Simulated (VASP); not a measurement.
Rb2MgGaC6N6: single point with PBE

The system is Rb2MgGaC6N6.

```
Rb Mg Ga C N
1.0
     0.00000    5.13500    5.13500
     5.13500    0.00000    5.13500
     5.13500    5.13500    0.00000
Rb Mg Ga C N
2 1 1 6 6
Direct
  0.25000 0.25000 0.25000
  0.75000 0.75000 0.75000
  0.00000 0.00000 0.00000
  0.50000 0.50000 0.50000
  0.80721 0.19279 0.19279
  0.19279 0.80721 0.19279
  0.19279 0.19279 0.80721
  0.19279 0.80721 0.80721
  0.80721 0.19279 0.80721
  0.80721 0.80721 0.19279
  0.69328 0.30672 0.30672
  0.30672 0.69328 0.30672
  0.30672 0.30672 0.69328
  0.30672 0.69328 0.69328
  0.69328 0.30672 0.69328
  0.69328 0.69328 0.30672
```

| Quantity | Value |
| --- | --- |
| Program | VASP 6.6.1 |
| Task | single point |
| Functional | PBE |
| Potentials or basis | VASP PAW PBE potentials, release 64 (Rb_sv, Mg, Ga_d, C, N) |
| Cutoff | 520 eV |
| k mesh | 4 × 4 × 4 |
| Occupations | gaussian, width 0.1 eV |
| Spin | collinear spin, ferromagnetic start |
| Starting moments | [0.0, 0.0, 0.0, 0.0, 1.0, 1.0, 1.0, 1.0, 1.0, 1.0, 1.0, 1.0, 1.0, 1.0, 1.0, 1.0] μB |

| Property | Result |
| --- | --- |
| Pressure | 10.7 GPa |
| Largest force | 1.241 eV/Å |
| Net moment | 0.00 μB per cell |
| Valence electrons inside the program's atomic spheres | Rb 7.29; Mg 0.68; Ga 11.74; C 2.61; N 3.94 |

Forces on the atoms (eV/Å):
```
Rb   0.000  0.000  0.000
Rb   0.000  0.000  0.000
Mg   0.000  0.000  0.000
Ga   0.000  0.000  0.000
C    0.873  0.000  0.000
C    0.000  0.873  0.000
C    0.000  0.000  0.873
C   -0.873  0.000  0.000
C    0.000 -0.873  0.000
C    0.000  0.000 -0.873
N    1.241  0.000  0.000
N    0.000  1.241  0.000
N    0.000  0.000  1.241
N   -1.241  0.000  0.000
N    0.000 -1.241  0.000
N    0.000  0.000 -1.241
```

Levels at points of the mesh, in eV from the Fermi level:
Spin up:
```tsv
k point	band 41	band 42	band 43	band 44	band 45	band 46
(0.00, 0.00, 0.00)	-5.66	-4.30	-4.30	-0.26	-0.26	-0.26
(0.50, 0.00, 0.00)	-5.11	-4.60	-4.60	0.20	0.46	0.46
(0.50, 0.50, 0.00)	-5.21	-4.83	-4.27	-0.19	1.02	1.02
```
Spin down:
| k point | band 39 | band 40 | band 41 | band 42 | band 43 | band 44 | band 45 | band 46 | band 47 | band 48 |
| --- | --- | --- | --- | --- | --- | --- | --- | --- | --- | --- |
| (0.00, 0.00, 0.00) | -5.66 | -5.66 | -5.66 | -4.30 | -4.30 | -0.26 | -0.26 | -0.26 | 0.73 | 1.65 |
| (0.50, 0.00, 0.00) | -5.92 | -5.11 | -5.11 | -4.60 | -4.60 | 0.20 | 0.46 | 0.46 | 1.18 | 1.47 |
| (0.50, 0.50, 0.00) | -5.47 | -5.47 | -5.21 | -4.83 | -4.27 | -0.19 | 1.02 | 1.02 | 1.48 | 1.99 |

It took 10 min on 1 thread of Intel(R) Xeon(R) Platinum 8488C (Sapphire Rapids), with other jobs on the host, peak memory 0.61 GiB.

Caveat: the cell stands under pressure; forces of over 1 eV/Å act on the atoms, so gaps and moduli don't describe the material at rest.
